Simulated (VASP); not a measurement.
# ScSi2O3 (P6_3/mmc) in VASP: notebook

Runs on ScSi2O3. Level: PBE. Tasks: single point, relaxation of cell and atoms.

Everything below comes from runs of VASP 6.6.1. Logs are shortened: lines on timing, memory, paths and dates and some standing lists are left out, and cuts for length are marked.

## 1. The cell of the first run

Symmetry: P6_3/mmc, No. 194, hexagonal system. The conventional cell has a = 5.091 Å, b = 5.091 Å, c = 6.795 Å, α = 90.00°, β = 90.00°, γ = 120.00°. Sc (site symmetry -3m) has 6 O at 2.29 Å and 6 Si at 2.99 Å within 3.0 Å. Si (site symmetry 3m) has 3 O at 1.83 Å and 1 Si at 2.33 Å within 2.4 Å. Within 2.5 Å of O (site symmetry mm2) lie 2 Si at 1.83 Å and 2 Sc at 2.29 Å and 2 O at 2.43 Å.

The cell was generated, and may not be a known phase.

## 2. Single point, PBE

Input file INCAR:

```
SYSTEM = ScSi2O3
ALGO = Normal ; EDIFF = 1E-7
ENCUT = 520 ; GGA = PE
ISIF = 2 ; ISMEAR = 0
LASPH = .True. ; LCHARG = .True.
LELF = .True. ; LREAL = .False.
LVHAR = .True. ; LWAVE = .False.
NBANDS = 49 ; NELM = 60
PREC = Accurate ; SIGMA = 0.1
```

Input file KPOINTS:

```
k-points
0
Gamma
  6 6 4
  0 0 0
```

Input file POSCAR:

```
ScSi2O3
1.0
    5.0913810761      0.0000000000      0.0000000000
   -2.5456905381      4.4092653523      0.0000000000
    0.0000000000      0.0000000000      6.7954150273
Sc Si O
2 4 6
Direct
    0.0000000000      0.0000000000      0.0000000000
    0.0000000000      0.0000000000      0.5000000000
    0.6666666667      0.3333333333      0.0782018352
    0.3333333333      0.6666666667      0.9217981648
    0.3333333333      0.6666666667      0.5782018352
    0.6666666667      0.3333333333      0.4217981648
    0.1741915886      0.3483831773      0.7500000000
    0.6516168227      0.8258084114      0.7500000000
    0.1741915886      0.8258084114      0.7500000000
    0.8258084114      0.6516168227      0.2500000000
    0.3483831773      0.1741915886      0.2500000000
    0.8258084114      0.1741915886      0.2500000000
```

Potentials or basis: VASP PAW PBE potentials, release 64 (Sc_sv, Si, O).

Run with:

```
$ cat potpaw_PBE.64/Sc_sv/POTCAR potpaw_PBE.64/Si/POTCAR potpaw_PBE.64/O/POTCAR > POTCAR
$ mpirun -np 1 vasp_std > vasp.out
```

OUTCAR:

```text
SYSTEM = ScSi2O3
   EDIFF = 1E-7
   ENCUT = 520
   GGA = PE
   ISIF = 2
   ISMEAR = 0
   LASPH = .True.
   LREAL = .False.
   NELM = 60
   PREC = Accurate

 ion  position               nearest neighbor table
   1  0.000  0.000  0.000-   9 2.29  12 2.29  11 2.29   8 2.29   7 2.29  10 2.29   3 2.99   4 2.99
                             3 2.99   4 2.99   3 2.99   4 2.99   2 3.40   2 3.40
   2  0.000  0.000  0.500-   9 2.29  12 2.29  11 2.29   8 2.29   7 2.29  10 2.29   5 2.99   6 2.99
                             6 2.99   5 2.99   6 2.99   5 2.99   1 3.40   1 3.40
   3  0.667  0.333  0.078-  11 1.83  12 1.83  10 1.83   6 2.33   1 2.99   1 2.99   1 2.99   4 3.13
                             4 3.13   4 3.13
   4  0.333  0.667  0.922-   8 1.83   9 1.83   7 1.83   5 2.33   1 2.99   1 2.99   1 2.99   3 3.13
                             3 3.13   3 3.13
   5  0.333  0.667  0.578-   8 1.83   9 1.83   7 1.83   4 2.33   2 2.99   2 2.99   2 2.99   6 3.13
                             6 3.13   6 3.13
   6  0.667  0.333  0.422-  11 1.83  12 1.83  10 1.83   3 2.33   2 2.99   2 2.99   2 2.99   5 3.13
                             5 3.13   5 3.13
   7  0.174  0.348  0.750-   4 1.83   5 1.83   1 2.29   2 2.29
   8  0.652  0.826  0.750-   4 1.83   5 1.83   1 2.29   2 2.29
   9  0.174  0.826  0.750-   4 1.83   5 1.83   1 2.29   2 2.29
  10  0.826  0.652  0.250-   3 1.83   6 1.83   1 2.29   2 2.29
  11  0.348  0.174  0.250-   3 1.83   6 1.83   1 2.29   2 2.29
  12  0.826  0.174  0.250-   3 1.83   6 1.83   1 2.29   2 2.29

  LATTYP: Found a hexagonal cell.
 ALAT       =     5.0913810761
 C/A-ratio  =     1.3346899251

  Lattice vectors:

 A1 = (   5.0913810761,   0.0000000000,   0.0000000000)
 A2 = (  -2.5456905381,   4.4092653523,   0.0000000000)
 A3 = (   0.0000000000,   0.0000000000,   6.7954150273)

Analysis of symmetry for initial positions (statically):
=====================================================================
 Subroutine PRICEL returns:
 Original cell was already a primitive cell.

 Routine SETGRP: Setting up the symmetry group for a
 hexagonal supercell.

 Subroutine GETGRP returns: Found 24 space group operations
 (whereof 12 operations were pure point group operations)
 out of a pool of 24 trial point group operations.

The static configuration has the point symmetry D_3d.
 The point group associated with its full space group is D_6h.

Analysis of symmetry for dynamics (positions and initial velocities):
=====================================================================
 Subroutine PRICEL returns:
 Original cell was already a primitive cell.

 Routine SETGRP: Setting up the symmetry group for a
 hexagonal supercell.

[... 137 lines left out ...]
   EFERMI_NEDOS =   21; number of points for ismear=-14 and -15
   IALGO  =     38    algorithm
   IMIX   =      4    mixing-type and parameters
     AMIX     =   0.40;   BMIX     =  1.00
     AMIX_MAG =   1.60;   BMIX_MAG =  1.00
  volume/ion in A,a.u.               =      12.71        85.79
  Fermi-wavevector in a.u.,A,eV,Ry     =   1.286311  2.430776 22.512160  1.654597
  Thomas-Fermi vector in A             =   2.418393
   LORBIT       =      0    0 simple, 1 ext, 2 COOP (PROOUT), +10 PAW based schemes
   GGA     = PE    functional components
   LHFCALC =     F    Hartree Fock is set to
   AEXX    =    0.0000 exact exchange contribution
   IVDW    =     0    specifies the selected vdW correction
   LEPSILON=     F    determine dielectric tensor
   LRPA    =     F    only Hartree local field effects (RPA)
 non-spin polarized calculation
 Gauss-broadening in eV      SIGMA  =   0.10
  energy-cutoff  :      520.00
  volume of cell :      152.55
 maximum number of plane-waves:      4142
 NGX is ok and might be reduce to    40
   NGX = 19   NGY = 19   NGZ = 25

 number of electron      74.0000021 magnetization

 Free energy of the ion-electron system (eV)
  ---------------------------------------------------
  ext. energy  EPLUGINS =         0.00000000
  ---------------------------------------------------
  free energy    TOTEN  =       -83.68336064 eV

  energy without entropy =      -83.64770038  energy(sigma->0) =      -83.66553051

 E-fermi :   6.5365     XC(G=0): -10.5736

 val. band max:        6.5272237736   @ k =   0.3333   0.1667   0.5000
 cond. band min:       6.5377979304   @ k =   0.1667   0.1667   0.0000
 fundamental gap:      0.0105741568
 Fermi energy:         6.5365423295

 k-point     1 :       0.0000    0.0000    0.0000
  band No.  band energies     occupation
      1     -44.2376      2.00000
      2     -44.2234      2.00000
      3     -22.9377      2.00000
      4     -22.9377      2.00000
      5     -22.9196      2.00000
      6     -22.8921      2.00000
[... 1081 lines left out ...]
     48       9.4008      0.00000
     49      10.6475      0.00000

------------------------ aborting loop because EDIFF is reached ----------------------------------------

  FORCE on cell =-STRESS in cart. coord.  units (eV):
  Direction    XX          YY          ZZ          XY          YZ          ZX
  --------------------------------------------------------------------------------------
  -------------------------------------------------------------------------------------
  Total        0.6638865      0.6638865      0.0986200     -0.0000000      0.0000000      0.0000000
  in kB        6.9724692      6.9724692      1.0357569     -0.0000000      0.0000000      0.0000000
  external PRESSURE =       4.9935651 kB  Pullay stress =       0.0000000 kB

 VOLUME and BASIS-vectors are now :
 -----------------------------------------------------------------------------
  energy-cutoff  :      520.00
  volume of cell :      152.55
      direct lattice vectors                 reciprocal lattice vectors
     5.091381076  0.000000000  0.000000000     0.196410362  0.113397575  0.000000000
    -2.545690538  4.409265352  0.000000000     0.000000000  0.226795151  0.000000000
     0.000000000  0.000000000  6.795415027     0.000000000  0.000000000  0.147158046

 POSITION                                       TOTAL-FORCE (eV/Angst)
 -----------------------------------------------------------------------------------
      0.00000      0.00000      0.00000         0.000000     -0.000000     -0.000000
      0.00000      0.00000      3.39771         0.000000     -0.000000     -0.000000
      2.54569      1.46976      0.53141         0.000000     -0.000000     -0.068615
     -0.00000      2.93951      6.26400         0.000000     -0.000000      0.068615
     -0.00000      2.93951      3.92912         0.000000     -0.000000     -0.068615
      2.54569      1.46976      2.86629         0.000000     -0.000000      0.068615
     -0.00000      1.53611      5.09656         0.000000     -0.023037     -0.000000
      1.21538      3.64121      5.09656         0.019951      0.011519     -0.000000
     -1.21538      3.64121      5.09656        -0.019951      0.011519     -0.000000
      2.54569      2.87315      1.69885        -0.000000      0.023037     -0.000000
      1.33031      0.76806      1.69885        -0.019951     -0.011519     -0.000000
      3.76107      0.76806      1.69885         0.019951     -0.011519     -0.000000
 -----------------------------------------------------------------------------------
    total drift:                                0.000000      0.000000      0.000000

  FREE ENERGIE OF THE ION-ELECTRON SYSTEM (eV)
  ---------------------------------------------------
  free  energy   TOTEN  =       -83.6833606449 eV

  energy  without entropy=      -83.6477003829  energy(sigma->0) =      -83.66553051
```

OSZICAR:

```text
N       E                     dE             d eps       ncg     rms          rms(c)
DAV:   1     0.101637318812E+04    0.10164E+04   -0.32756E+04  2058   0.151E+03
DAV:   2     0.101266412139E+03   -0.91511E+03   -0.88602E+03  2099   0.485E+02
DAV:   3    -0.841611349969E+02   -0.18543E+03   -0.17892E+03  3215   0.189E+02
DAV:   4    -0.978469128110E+02   -0.13686E+02   -0.13514E+02  3371   0.635E+01
DAV:   5    -0.980576937630E+02   -0.21078E+00   -0.20999E+00  3308   0.928E+00    0.238E+01
DAV:   6    -0.834744998191E+02    0.14583E+02   -0.61669E+01  3396   0.526E+01    0.941E+00
DAV:   7    -0.838079462042E+02   -0.33345E+00   -0.58650E+00  3108   0.118E+01    0.551E+00
DAV:   8    -0.837158669154E+02    0.92079E-01   -0.95697E-01  3235   0.524E+00    0.148E+00
DAV:   9    -0.836836784228E+02    0.32188E-01   -0.85597E-02  3052   0.169E+00    0.568E-01
DAV:  10    -0.836831883878E+02    0.49003E-03   -0.47857E-02  3012   0.941E-01    0.226E-01
DAV:  11    -0.836834939388E+02   -0.30555E-03   -0.48334E-03  3299   0.568E-01    0.135E-01
DAV:  12    -0.836834117988E+02    0.82140E-04   -0.14536E-03  3364   0.374E-01    0.653E-02
DAV:  13    -0.836833610832E+02    0.50716E-04   -0.32558E-04  3444   0.154E-01    0.162E-02
DAV:  14    -0.836833598266E+02    0.12566E-05   -0.42697E-05  3196   0.532E-02    0.540E-03
DAV:  15    -0.836833604192E+02   -0.59266E-06   -0.29429E-06  2764   0.994E-03    0.233E-03
DAV:  16    -0.836833605942E+02   -0.17496E-06   -0.76686E-07  2732   0.380E-03    0.833E-04
DAV:  17    -0.836833606449E+02   -0.50720E-07   -0.60498E-08  1572   0.203E-03
   1 F= -.83683361E+02 E0= -.83665531E+02  d E =-.356603E-01
```

stdout:

```text
POSCAR found type information on POSCAR ScSiO
 POSCAR found :  3 types and      12 ions
 scaLAPACK will be used
 LDA part: xc-table for (Slater+PW92), standard interpolation
 POSCAR, INCAR and KPOINTS ok, starting setup
 FFT: planning ... GRIDC
 FFT: planning ... GRID_SOFT
 FFT: planning ... GRID
 WAVECAR not read
 entering main loop
```

Wall time 2.9 min (1 thread of Intel Xeon 6975P-C (Granite Rapids), shared host); peak memory 0.34 GiB.

Results:

| Quantity | Value |
| --- | --- |
| Free energy | -83.6834 eV |
| Pressure | 0.5 GPa |
| Largest force | 0.069 eV/Å |
| Band gap on the k mesh | zero (bands 37 and 38 overlap by 0.90 eV) |

Forces in eV/Å, atoms in the order of the input:
```
Sc   0.000  0.000  0.000
Sc   0.000  0.000  0.000
Si   0.000  0.000 -0.069
Si   0.000  0.000  0.069
Si   0.000  0.000 -0.069
Si   0.000  0.000  0.069
O    0.000 -0.023  0.000
O    0.020  0.012  0.000
O   -0.020  0.012  0.000
O    0.000  0.023  0.000
O   -0.020 -0.012  0.000
O    0.020 -0.012  0.000
```

Levels at points of the mesh, in eV from the Fermi level:
| k point | band 34 | band 35 | band 36 | band 37 | band 38 | band 39 | band 40 | band 41 |
| --- | --- | --- | --- | --- | --- | --- | --- | --- |
| (0.00, 0.00, 0.00) | -2.03 | -2.01 | -0.95 | -0.64 | -0.64 | 0.15 | 0.15 | 1.29 |
| (0.50, 0.00, 0.00) | -3.08 | -2.30 | -1.81 | -0.22 | 0.72 | 0.79 | 1.04 | 1.14 |
| (0.00, 0.00, 0.50) | -2.61 | -1.55 | -1.55 | -0.27 | -0.27 | -0.27 | -0.27 | 1.81 |
| (0.50, 0.00, 0.50) | -3.12 | -1.76 | -1.76 | 0.26 | 0.26 | 0.54 | 0.54 | 1.50 |

## 3. Relaxation of cell and atoms, PBE

Input file INCAR:

```
SYSTEM = ScSi2O3
ALGO = Normal
EDIFF = 1E-6
EDIFFG = -0.04
ENCUT = 600
GGA = PE
IBRION = 2
ISIF = 3
ISMEAR = 0
LASPH = .True.
LCHARG = .False.
LREAL = .False.
LWAVE = .False.
NELM = 80
NSW = 90
PREC = Accurate
SIGMA = 0.1
```

KPOINTS is that of step 2.

POSCAR is that of step 2.

Potentials or basis: VASP PAW PBE potentials, release 64 (Sc_sv, Si, O).

Run with:

```
$ cat potpaw_PBE.64/Sc_sv/POTCAR potpaw_PBE.64/Si/POTCAR potpaw_PBE.64/O/POTCAR > POTCAR
$ mpirun -np 1 vasp_std > vasp.out
```

OUTCAR:

```text
SYSTEM = ScSi2O3
   EDIFF = 1E-6
   EDIFFG = -0.04
   ENCUT = 600
   GGA = PE
   IBRION = 2
   ISIF = 3
   ISMEAR = 0
   LASPH = .True.
   LREAL = .False.
   NELM = 80
   NSW = 90
   PREC = Accurate

 ion  position               nearest neighbor table
   1  0.000  0.000  0.000-   9 2.29  12 2.29  11 2.29   8 2.29   7 2.29  10 2.29   3 2.99   4 2.99
                             3 2.99   4 2.99   3 2.99   4 2.99   2 3.40   2 3.40
   2  0.000  0.000  0.500-   9 2.29  12 2.29  11 2.29   8 2.29   7 2.29  10 2.29   5 2.99   6 2.99
                             6 2.99   5 2.99   6 2.99   5 2.99   1 3.40   1 3.40
   3  0.667  0.333  0.078-  11 1.83  12 1.83  10 1.83   6 2.33   1 2.99   1 2.99   1 2.99   4 3.13
                             4 3.13   4 3.13
   4  0.333  0.667  0.922-   8 1.83   9 1.83   7 1.83   5 2.33   1 2.99   1 2.99   1 2.99   3 3.13
                             3 3.13   3 3.13
   5  0.333  0.667  0.578-   8 1.83   9 1.83   7 1.83   4 2.33   2 2.99   2 2.99   2 2.99   6 3.13
                             6 3.13   6 3.13
   6  0.667  0.333  0.422-  11 1.83  12 1.83  10 1.83   3 2.33   2 2.99   2 2.99   2 2.99   5 3.13
                             5 3.13   5 3.13
   7  0.174  0.348  0.750-   4 1.83   5 1.83   1 2.29   2 2.29
   8  0.652  0.826  0.750-   4 1.83   5 1.83   1 2.29   2 2.29
   9  0.174  0.826  0.750-   4 1.83   5 1.83   1 2.29   2 2.29
  10  0.826  0.652  0.250-   3 1.83   6 1.83   1 2.29   2 2.29
  11  0.348  0.174  0.250-   3 1.83   6 1.83   1 2.29   2 2.29
  12  0.826  0.174  0.250-   3 1.83   6 1.83   1 2.29   2 2.29

  LATTYP: Found a hexagonal cell.
[... 198 lines left out ...]
  ---------------------------------------------------
  ext. energy  EPLUGINS =         0.00000000
  ---------------------------------------------------
  free energy    TOTEN  =       -83.70203123 eV

  energy without entropy =      -83.66636630  energy(sigma->0) =      -83.68419876

------------------------ aborting loop because EDIFF is reached ----------------------------------------

  FORCE on cell =-STRESS in cart. coord.  units (eV):
  Direction    XX          YY          ZZ          XY          YZ          ZX
  --------------------------------------------------------------------------------------
  -------------------------------------------------------------------------------------
  Total        0.5441871      0.5441871     -0.0396729     -0.0000000     -0.0000000      0.0000000
  in kB        5.7153263      5.7153263     -0.4166649     -0.0000000     -0.0000000      0.0000000
  external PRESSURE =       3.6713292 kB  Pullay stress =       0.0000000 kB
[... 217 lines left out ...]
--------------------------------------- Ionic step        6  -------------------------------------------

 number of electron      74.0000012 magnetization

 Free energy of the ion-electron system (eV)
  ---------------------------------------------------
  ext. energy  EPLUGINS =         0.00000000
  ---------------------------------------------------
  free energy    TOTEN  =       -83.70538444 eV

  energy without entropy =      -83.66937414  energy(sigma->0) =      -83.68737929

 E-fermi :   6.5314     XC(G=0): -10.5616

 val. band max:        6.5266109683   @ k =   0.1667   0.1667   0.0000
 cond. band min:       6.5549816875   @ k =   0.0000   0.0000   0.2500
 fundamental gap:      0.0283707192
 Fermi energy:         6.5313925807

 k-point     1 :       0.0000    0.0000    0.0000
  band No.  band energies     occupation
      1     -44.2754      2.00000
      2     -44.2605      2.00000
      3     -22.9748      2.00000
      4     -22.9748      2.00000
      5     -22.9595      2.00000
      6     -22.9281      2.00000
[... 1015 lines left out ...]
  FREE ENERGIE OF THE ION-ELECTRON SYSTEM (eV)
  ---------------------------------------------------
  free  energy   TOTEN  =       -83.7053844386 eV

  energy  without entropy=      -83.6693741352  energy(sigma->0) =      -83.68737929

 reached required accuracy - stopping structural energy minimisation
```

Run time: 8.7 min. Hardware: 1 thread of Intel Xeon 6975P-C (Granite Rapids), shared host; peak memory 0.39 GiB.

What came out:

```yaml
Free_energy: -83.7054 eV
Relaxed_volume: 12.76 Å³/atom
Relaxed_cell: a = 5.112 Å, b = 5.112 Å, c = 6.764 Å, α = 90.00°, β = 90.00°, γ = 120.00°
Space_group_after_relaxing_to_0.1_Å: P6_3/mmc (No. 194)
Energy_gained_by_relaxing: 0.3 meV/atom
Ionic_steps: 6
Pressure_after_relaxing: -0.1 GPa
Largest_force_after_relaxing: 0.023 eV/Å
Band_gap_on_the_k_mesh: zero (bands 37 and 38 overlap by 0.88 eV)
```

Forces in eV/Å, atoms in the order of the input:
```
Sc   0.000  0.000  0.000
Sc   0.000  0.000  0.000
Si   0.000  0.000 -0.023
Si   0.000  0.000  0.023
Si   0.000  0.000 -0.023
Si   0.000  0.000  0.023
O    0.000 -0.015  0.000
O    0.013  0.007  0.000
O   -0.013  0.007  0.000
O    0.000  0.015  0.000
O   -0.013 -0.007  0.000
O    0.013 -0.007  0.000
```

The path:
```
step  energy change (eV)  largest force (eV/Å)  pressure (GPa)  volume (Å³)
   1              0.0000                0.0651            0.37       152.55
   2             -0.0012                0.0561           -0.30       153.20
   3             -0.0013                0.0405           -0.19       153.07
   4             -0.0024                0.0639           -0.12       153.16
   5             -0.0025                0.0784           -0.11       153.18
   6             -0.0034                0.0226           -0.11       153.08
```

Final structure:
```
Sc Si O
1.0
     5.11194    0.00000    0.00000
    -2.55597    4.42707    0.00000
     0.00000    0.00000    6.76407
Sc Si O
2 4 6
Direct
  0.00000 0.00000 0.00000
  0.00000 0.00000 0.50000
  0.66667 0.33333 0.07697
  0.33333 0.66667 0.92303
  0.33333 0.66667 0.57697
  0.66667 0.33333 0.42303
  0.17449 0.34897 0.75000
  0.65103 0.82551 0.75000
  0.17449 0.82551 0.75000
  0.82551 0.65103 0.25000
  0.34897 0.17449 0.25000
  0.82551 0.17449 0.25000
```

(Continued in part 2 of 2.)

The gap in the log of VASP goes by the Fermi energy; the results here count the filled bands.